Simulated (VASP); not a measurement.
The system is SiAu3.

```
CELL_PARAMETERS angstrom
0.00000 3.28573 3.28573
3.28573 0.00000 3.28573
3.28573 3.28573 0.00000
ATOMIC_POSITIONS crystal
Si 0.00000 0.00000 0.00000
Au 0.25000 0.25000 0.25000
Au 0.75000 0.75000 0.75000
Au 0.50000 0.50000 0.50000
```

Base run:

```yaml
Program: VASP 6.6.1
Functional: RPBE
Potentials_or_basis: VASP PAW PBE potentials, release 64 (Si, Au)
Cutoff: 500 eV
k_mesh: 6 × 6 × 6
Occupations: methfessel-paxton, width 0.1 eV
Spin: no spin polarisation
```

Its results: band gap on the k mesh zero (an odd number of electrons rules out a gap without spin polarisation); pressure 1.8 GPa.

Q: After a change of settings the same cell gave: band gap on the k mesh zero (an odd number of electrons rules out a gap without spin polarisation); pressure -7.5 GPa. Which change was it?
A. functional from RPBE to PBEsol
B. functional from RPBE to revPBE
C. functional from RPBE to LDA; potentials or basis from VASP PAW PBE potentials, release 64 (Si, Au) to VASP PAW LDA potentials, release 64 (Si, Au)

A: A.

PBEsol binds more tightly than RPBE, so the same cell stands under less pressure.

Caveats: the PAW data sets were made with another functional, which shifts forces and pressure a little; spin-orbit coupling is left out, which moves the levels of the heavy elements; the cell stands under tension (at least some runs).

Wall times with 4 atoms in the input: PBEsol single point, 16 s; LDA single point, 20 s; RPBE single point, 25 s; revPBE single point, 27 s. They ran on one MPI rank of Intel Xeon 8481C. Launch command: `mpirun -np 1 vasp_std > vasp.out`. Each time covers all that its run computed. The hosts were shared with other jobs.
